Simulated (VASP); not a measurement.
MnO2: single point with PBE

The system is MnO2.

```
Mn O
1.0
     2.85658    0.00000    0.00000
    -1.42829    2.47387    0.00000
     0.00000    0.00000    4.60137
Mn O
1 2
Direct
  0.00000 0.00000 0.50000
  0.66667 0.33333 0.29371
  0.33333 0.66667 0.70629
```

| Quantity | Value |
| --- | --- |
| Program | VASP 6.6.1 |
| Task | single point |
| Functional | PBE |
| Potentials or basis | VASP PAW PBE potentials, release 64 (Mn_sv, O) |
| Cutoff | 700 eV |
| k mesh | 12 × 12 × 6 |
| Occupations | gaussian, width 0.05 eV |
| Spin | collinear spin, ferromagnetic start |
| Starting moments | [4.0, 0.0, 0.0] μB |
| Dipole correction | no |
| Further INCAR settings | ALGO = Normal; EDIFF = 1e-06; NBANDS = 24 |

The pressure is 4.4 GPa and the largest force is 0.198 eV/Å. The band gap on the k mesh is 0.83 eV (least direct gap 0.89 eV). The net moment is 3.00 μB per cell. The site moments are Mn +2.72; O +0.04 μB. The valence electrons inside the program's atomic spheres are Mn 12.78; O 5.00.

Forces on the atoms (eV/Å):
```
Mn   0.000  0.000  0.000
O    0.000  0.000 -0.198
O    0.000  0.000  0.198
```

Stress tensor (GPa, compression positive):
```
4.70 0.00 0.00
0.00 4.70 0.00
0.00 0.00 3.92
```

Levels at points of the mesh, in eV from the valence-band top:
Spin up:
```csv
k point,band 12,band 13,band 14,band 15,band 16,band 17,band 18,band 19
"(0.00, 0.00, 0.00)",-1.43,-1.43,-1.18,-0.38,2.90,2.90,7.12,10.37
"(0.50, 0.00, 0.00)",-2.46,-1.86,-1.78,-0.98,2.17,2.81,11.72,12.86
"(0.00, 0.00, 0.50)",-2.41,-1.48,-1.48,-0.06,2.96,2.96,9.21,9.44
"(0.50, 0.00, 0.50)",-1.86,-1.83,-1.82,-1.11,2.18,2.73,10.97,13.05
```
Spin down:
```tsv
k point	band 10	band 11	band 12	band 13	band 14	band 15
(0.00, 0.00, 0.00)	-1.37	-1.37	-1.00	0.84	0.84	2.45
(0.50, 0.00, 0.00)	-3.17	-2.86	-2.27	1.14	1.61	1.92
(0.00, 0.00, 0.50)	-2.34	-1.41	-1.41	0.83	0.83	2.58
(0.50, 0.00, 0.50)	-3.02	-2.76	-1.63	1.12	1.61	1.90
```

Run time: 5.3 min on 1 thread of Intel(R) Xeon(R) Platinum 8259CL CPU @ 2.50GHz (Skylake/Cascade Lake), with other jobs on the host, peak memory 0.31 GiB.

Caveat: the cell stands under pressure; a cell with one magnetic atom can't hold antiferromagnetic order, which such compounds often take. A k mesh can miss the band edges.
